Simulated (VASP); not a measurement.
# Ir (P6_3/mmc) in VASP: further runs

Ir is run at these levels: LDA; tasks: single point.

All numbers are computed with VASP 6.6.1; they aren't measurements. Logs are shortened: lines on timing, memory, paths and dates and some standing lists are left out, and cuts for length are marked.

**1. The cell of the first run**

It takes space group P6_3/mmc (No. 194, hexagonal). Conventional cell: a = 2.705 Å, b = 2.705 Å, c = 4.386 Å, α = 90.00°, β = 90.00°, γ = 120.00°. Within 3.6 Å of Ir (site symmetry -6m2) lie 12 Ir at 2.69 to 2.71 Å.

This isn't the form of Ir at room conditions, which is fcc.

**2. Single point, LDA**

The input, INCAR:

```
ALGO = Normal
EDIFF = 1E-6
ENCUT = 500
GGA = CA
GGA_COMPAT = False
ISIF = 2
ISMEAR = 0
LASPH = True
LCHARG = True
LELF = True
LREAL = False
LVHAR = True
LWAVE = False
NBANDS = 16
NELM = 120
PREC = Accurate
SIGMA = 0.1
```

The input, KPOINTS:

```
k-points
0
Gamma
  18 18 10
```

The input, POSCAR:

```
Ir
1.0
    2.7052727354      0.0000000000      0.0000000000
   -1.3526363677      2.3428349130      0.0000000000
    0.0000000000      0.0000000000      4.3860301828
Ir
2
Direct
    0.3333333333      0.6666666667      0.2500000000
    0.6666666667      0.3333333333      0.7500000000
```

Potentials or basis: VASP PAW LDA potentials, release 64 (Ir).

Command:

```bash
$ cat potpaw_LDA.64/Ir/POTCAR > POTCAR
$ mpirun -np 1 vasp_std > vasp.out
```

OUTCAR:

```text
EDIFF = 1E-6
   ENCUT = 500
   GGA = CA
   ISIF = 2
   ISMEAR = 0
   LASPH = True
   LREAL = False
   NELM = 120
   PREC = Accurate

 ion  position               nearest neighbor table
   1  0.333  0.667  0.250-   2 2.69   2 2.69   2 2.69   2 2.69   2 2.69   2 2.69
   2  0.667  0.333  0.750-   1 2.69   1 2.69   1 2.69   1 2.69   1 2.69   1 2.69

  LATTYP: Found a hexagonal cell.
 ALAT       =     2.7052727354
 C/A-ratio  =     1.6212894639

  Lattice vectors:

 A1 = (   2.7052727354,   0.0000000000,   0.0000000000)
 A2 = (  -1.3526363677,   2.3428349130,   0.0000000000)
 A3 = (   0.0000000000,   0.0000000000,   4.3860301828)

Analysis of symmetry for initial positions (statically):
=====================================================================
 Subroutine PRICEL returns:
 Original cell was already a primitive cell.

 Routine SETGRP: Setting up the symmetry group for a
 hexagonal supercell.

 Subroutine GETGRP returns: Found 24 space group operations
 (whereof 12 operations were pure point group operations)
 out of a pool of 24 trial point group operations.

The static configuration has the point symmetry D_3d.
 The point group associated with its full space group is D_6h.

Analysis of symmetry for dynamics (positions and initial velocities):
=====================================================================
 Subroutine PRICEL returns:
 Original cell was already a primitive cell.

 Routine SETGRP: Setting up the symmetry group for a
 hexagonal supercell.

 Subroutine GETGRP returns: Found 24 space group operations
 (whereof 12 operations were pure point group operations)
 out of a pool of 24 trial point group operations.

The dynamic configuration has the point symmetry D_3d.
 The point group associated with its full space group is D_6h.

 Subroutine INISYM returns: Found 24 space group operations
 (whereof 12 operations are pure point group operations),
 and found     1 'primitive' translations

----------------------------------------------------------------------------------------

                                     Primitive cell

  volume of cell :      27.7987

  direct lattice vectors                    reciprocal lattice vectors
     2.705272735  0.000000000  0.000000000     0.369648497  0.213416659  0.000000000
    -1.352636368  2.342834913  0.000000000     0.000000000  0.426833318  0.000000000
     0.000000000  0.000000000  4.386030183     0.000000000  0.000000000  0.227996607

  length of vectors
     2.705272735  2.705272735  4.386030183     0.426833318  0.426833318  0.227996607

  position of ions in fractional coordinates (direct lattice)
     0.333333333  0.666666667  0.250000000
     0.666666667  0.333333333  0.750000000

  ion indices of the primitive-cell ions
   primitive index   ion index
                 1           1
                 2           2

----------------------------------------------------------------------------------------

 KPOINTS: k-points

Automatic generation of k-mesh.
 Grid dimensions read from file:
 generate k-points for:   18   18   10

 Generating k-lattice:

  Cartesian coordinates                     Fractional coordinates (reciprocal lattice)
     0.020536028  0.011856481  0.000000000     0.055555556  0.000000000  0.000000000
     0.000000000  0.023712962  0.000000000     0.000000000  0.055555556  0.000000000
     0.000000000  0.000000000  0.022799661     0.000000000  0.000000000  0.100000000

  Length of vectors
     0.023712962  0.023712962  0.022799661

  Shift w.r.t. Gamma in fractional coordinates (k-lattice)
     0.000000000  0.000000000  0.000000000

 Subroutine IBZKPT returns following result:
 ===========================================

 Found    222 irreducible k-points:

 Following reciprocal coordinates:
            Coordinates               Weight
  0.000000  0.000000  0.000000      1.000000
  0.055556  0.000000  0.000000      6.000000
  0.111111  0.000000  0.000000      6.000000
  0.166667 -0.000000  0.000000      6.000000
  0.222222 -0.000000  0.000000      6.000000
  0.277778 -0.000000  0.000000      6.000000
[... 16 lines left out ...]
  0.333333  0.111111  0.000000     12.000000
  0.388889  0.111111  0.000000     12.000000
 [... further k-points ...]
   k-points           NKPTS =    222   k-points in BZ     NKDIM =    222   number of bands    NBANDS=     16
   number of dos      NEDOS =    301   number of ions     NIONS =      2
   total plane-waves  NPLWV =  12800
   dimension x,y,z NGX =    20 NGY =   20 NGZ =   32
   dimension x,y,z NGXF=    40 NGYF=   40 NGZF=   64
   ions per type =               2
   NGX,Y,Z   is equivalent  to a cutoff of  12.29, 12.29, 12.13 a.u.
   NGXF,Y,Z  is equivalent  to a cutoff of  24.58, 24.58, 24.26 a.u.
 SYSTEM =  unknown system
   PREC   = accura    normal or accurate (medium, high low for compatibility)
   ISTART =      0    job   : 0-new  1-cont  2-samecut
   ICHARG =      2    charge: 1-file 2-atom 10-const
   ISPIN  =      1    spin polarized calculation?
   LNONCOLLINEAR =      F non collinear calculations
   LSORBIT =      F    spin-orbit coupling
   LASPH  =      T    aspherical Exc in radial PAW
   ENCUT  =  500.0 eV  36.75 Ry    6.06 a.u.   4.93  4.93  8.00*2*pi/ulx,y,z
   NELM   =    120;   NELMIN=  2; NELMDL= -5     # of ELM steps
   EDIFF  = 0.1E-05   stopping-criterion for ELM
   LREAL  =      F    real-space projection
   EDIFFG = 0.1E-04   stopping-criterion for IOM
   NSW    =      0    number of steps for IOM
   IBRION =     -1    ionic relax: 0-MD 1-quasi-New 2-CG
   NFREE  =      0    steps in history (QN), initial steepest desc. (CG)
   ISIF   =      2    stress and relaxation
   ISYM   =      2    0-nonsym 1-usesym 2-fastsym
   POTIM  = 0.5000    time-step for ionic-motion
   TEBEG  =    0.0;   TEEND  =   0.0 temperature during run
   PSTRESS=    0.0 pullay stress
   NELECT =      18.0000    total number of electrons
   NUPDOWN=      -1.0000    fix difference up-down
   EMIN   =  10.00;   EMAX   =-10.00  energy-range for DOS
   EFERMI =   0.00;   METHOD = LEGACY
   ISMEAR =     0;   SIGMA  =   0.10  broadening in eV -4-tet -1-fermi 0-gaus
   EFERMI_NEDOS =   21; number of points for ismear=-14 and -15
   IALGO  =     38    algorithm
   IMIX   =      4    mixing-type and parameters
     AMIX     =   0.40;   BMIX     =  1.00
     AMIX_MAG =   1.60;   BMIX_MAG =  1.00
  volume/ion in A,a.u.               =      13.90        93.80
  Fermi-wavevector in a.u.,A,eV,Ry     =   1.416307  2.676433 27.292292  2.005927
  Thomas-Fermi vector in A             =   2.537656
   LORBIT       =      0    0 simple, 1 ext, 2 COOP (PROOUT), +10 PAW based schemes
   GGA     = CA    functional components
   LHFCALC =     F    Hartree Fock is set to
   AEXX    =    0.0000 exact exchange contribution
   IVDW    =     0    specifies the selected vdW correction
   LEPSILON=     F    determine dielectric tensor
   LRPA    =     F    only Hartree local field effects (RPA)
 non-spin polarized calculation
 Gauss-broadening in eV      SIGMA  =   0.10
  energy-cutoff  :      500.00
  volume of cell :       27.80
 maximum number of plane-waves:       732
 NGX is ok and might be reduce to    20

 number of electron      18.0000001 magnetization

 Free energy of the ion-electron system (eV)
  ---------------------------------------------------
  ext. energy  EPLUGINS =         0.00000000
  ---------------------------------------------------
  free energy    TOTEN  =       -20.50215701 eV

  energy without entropy =      -20.49242565  energy(sigma->0) =      -20.49729133

 E-fermi :  10.7575     XC(G=0): -14.2408

 val. band max:       10.7549643354   @ k =   0.3889  -0.0000   0.0000
 cond. band min:      10.7605052358   @ k =   0.3333  -0.0000   0.4000
 fundamental gap:      0.0055409004
 Fermi energy:        10.7575011873

 k-point     1 :       0.0000    0.0000    0.0000
  band No.  band energies     occupation
      1      -0.6723      2.00000
      2       2.3422      2.00000
      3       6.6569      2.00000
      4       6.7627      2.00000
      5       6.7627      2.00000
      6       7.4467      2.00000
[... 8 lines left out ...]
     15      27.1640      0.00000
     16      28.2868      0.00000

 k-point     2 :       0.0556    0.0000    0.0000
  band No.  band energies     occupation
      1      -0.5483      2.00000
      2       2.4536      2.00000
      3       6.4143      2.00000
      4       6.8678      2.00000
      5       6.9783      2.00000
      6       7.3767      2.00000
[... 8 lines left out ...]
     15      27.3304      0.00000
     16      28.4936      0.00000

 k-point     3 :       0.1111    0.0000    0.0000
  band No.  band energies     occupation
      1      -0.1864      2.00000
      2       2.7658      2.00000
      3       6.0780      2.00000
      4       7.1207      2.00000
      5       7.1789      2.00000
      6       7.3437      2.00000
[... 8 lines left out ...]
     15      27.7709      0.00000
     16      28.9693      0.00000

 k-point     4 :       0.1667   -0.0000    0.0000
  band No.  band energies     occupation
      1       0.3806      2.00000
      2       3.1959      2.00000
      3       5.7524      2.00000
      4       6.6601      2.00000
      5       6.8832      2.00000
      6       7.6822      2.00000
[... 8 lines left out ...]
     15      28.0573      0.00000
     16      28.7357      0.00000
[... 324 lines left out ...]
 k-point    22 :       0.2778    0.1111    0.0000
  band No.  band energies     occupation
      1       2.8070      2.00000
      2       3.7617      2.00000
      3       4.3894      2.00000
      4       5.6410      2.00000
      5       6.4813      2.00000
      6       6.9901      2.00000
[... 8 lines left out ...]
     15      23.1105      0.00000
     16      25.9088      0.00000

 k-point    23 :       0.3333    0.1111    0.0000
  band No.  band energies     occupation
      1       3.2059      2.00000
      2       3.5346      2.00000
      3       3.9830      2.00000
      4       6.1178      2.00000
      5       6.3879      2.00000
      6       7.2558      2.00000
[... 8 lines left out ...]
     15      21.8228      0.00000
     16      25.3854      0.00000

 k-point    24 :       0.3889    0.1111    0.0000
  band No.  band energies     occupation
      1       3.3222      2.00000
      2       3.4284      2.00000
      3       3.7340      2.00000
      4       6.3563      2.00000
      5       6.5920      2.00000
      6       7.0578      2.00000
[... 8 lines left out ...]
     15      21.5519      0.00000
     16      24.2975      0.00000

 [... further k-points ...]

------------------------ aborting loop because EDIFF is reached ----------------------------------------

  FORCE on cell =-STRESS in cart. coord.  units (eV):
  Direction    XX          YY          ZZ          XY          YZ          ZX
  --------------------------------------------------------------------------------------
  -------------------------------------------------------------------------------------
  Total        0.4402295      0.4402295      0.4402400      0.0000000      0.0000000      0.0000000
  in kB       25.3726203     25.3726203     25.3732264      0.0000000      0.0000000      0.0000000
  external PRESSURE =      25.3728223 kB  Pullay stress =       0.0000000 kB

 VOLUME and BASIS-vectors are now :
 -----------------------------------------------------------------------------
  energy-cutoff  :      500.00
  volume of cell :       27.80
      direct lattice vectors                 reciprocal lattice vectors
     2.705272735  0.000000000  0.000000000     0.369648497  0.213416659  0.000000000
    -1.352636368  2.342834913  0.000000000     0.000000000  0.426833318  0.000000000
     0.000000000  0.000000000  4.386030183     0.000000000  0.000000000  0.227996607

 POSITION                                       TOTAL-FORCE (eV/Angst)
 -----------------------------------------------------------------------------------
     -0.00000      1.56189      1.09651         0.000000      0.000000      0.000000
      1.35264      0.78094      3.28952        -0.000000      0.000000      0.000000
 -----------------------------------------------------------------------------------
    total drift:                               -0.000000      0.000000     -0.000000

  FREE ENERGIE OF THE ION-ELECTRON SYSTEM (eV)
  ---------------------------------------------------
  free  energy   TOTEN  =       -20.5021570135 eV

  energy  without entropy=      -20.4924256482  energy(sigma->0) =      -20.49729133
```

It took 80 s on 1 thread of Intel Xeon 8481C, shared host; peak memory 0.19 GiB.

What came out:

| Quantity | Value |
| --- | --- |
| Free energy | -20.5022 eV |
| Pressure | 2.5 GPa |
| Band gap on the k mesh | zero (bands 9 and 10 overlap by 3.47 eV) |

Caveat: spin-orbit coupling is left out, which moves the levels of the heavy elements.

(Part 1 of 2 ends here.)

The gap in the log of VASP goes by the Fermi energy; the results here count the filled bands.